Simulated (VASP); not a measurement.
Al3Si2F:

```
Al Si F
1.0
     3.17221    0.00000    0.00000
     0.00000    3.17221    0.00000
     0.00000    0.00000    9.15599
Al Si F
3 2 1
Cartesian
  0.0000 0.0000 6.1775
  0.0000 0.0000 2.9983
  1.5861 1.5861 7.5535
  0.0000 0.0000 9.1555
  1.5861 1.5861 4.5924
  1.5861 1.5861 1.5687
```

The cell was generated, and may not be a known phase.

- Program: VASP 6.6.1
- Task: relaxation of cell and atoms
- Functional: PBE
- Potentials or basis: VASP PAW PBE potentials, release 64 (Al, Si, F)
- Cutoff: 600 eV
- k mesh: 4 × 4 × 2
- Occupations: gaussian, width 0.15 eV
- Spin: no spin polarisation

At the start: pressure 0.3 GPa; volume 15.36 Å³/atom.

Task: How do energy, volume and symmetry change on relaxing?

Result: Over 12 steps the energy falls by 140.7 meV/atom and the volume is 15.87 Å³/atom (+3.4 %); space group P4mm (No. 99, to 0.1 Å) before and after.

Step by step:
```
step  energy change (eV)  largest force (eV/Å)  pressure (GPa)  volume (Å³)
   1              0.0000                1.5723            0.29        92.14
   2             -0.2412                1.0490           -0.49        92.50
   3             -0.4638                1.1548           -0.41        93.15
   4             -0.4699                1.1900           -0.24        93.26
   5             -0.6121                0.8682            0.04        93.02
   6             -0.7321                0.9343            1.58        92.55
   7             -0.7979                0.4182           -1.63        96.55
   8             -0.8029                0.3229           -1.08        95.70
   9             -0.8275                0.3437            0.51        94.03
  10             -0.8276                0.3538            0.62        93.92
  11             -0.8424                0.1368            0.29        94.77
  12             -0.8445                0.0758            0.17        95.25
```

Final structure:
```cif
data_structure
_symmetry_space_group_name_H-M 'P 1'
_symmetry_Int_Tables_number 1
_cell_length_a 3.2433
_cell_length_b 3.2433
_cell_length_c 9.0549
_cell_angle_alpha 90.000
_cell_angle_beta 90.000
_cell_angle_gamma 90.000
_cell_volume 95.25
loop_
_atom_site_label
_atom_site_type_symbol
_atom_site_fract_x
_atom_site_fract_y
_atom_site_fract_z
_atom_site_occupancy
Al1 Al 0.00000 0.00000 0.66079 1
Al2 Al 0.00000 0.00000 0.27319 1
Al3 Al 0.50000 0.50000 0.84381 1
Si1 Si 0.00000 0.00000 0.97849 1
Si2 Si 0.50000 0.50000 0.52418 1
F1 F 0.50000 0.50000 0.21956 1
```

Caveat: the k points lie up to 0.48 Å⁻¹ apart in the final cell, too coarse for converged energies and pressures of a metal; the highest band is partly filled, so the run has too few bands; the relaxation stopped at a loose force limit of 0.08 eV/Å, so its end isn't a converged minimum.

Timing: the PBE cell relaxation behind this (6 atoms in its input) took 3.5 min of wall time on one MPI rank of Intel Xeon 8481C. Command: `mpirun -np 1 vasp_std > vasp.out`. The host was shared, so the time is rough.
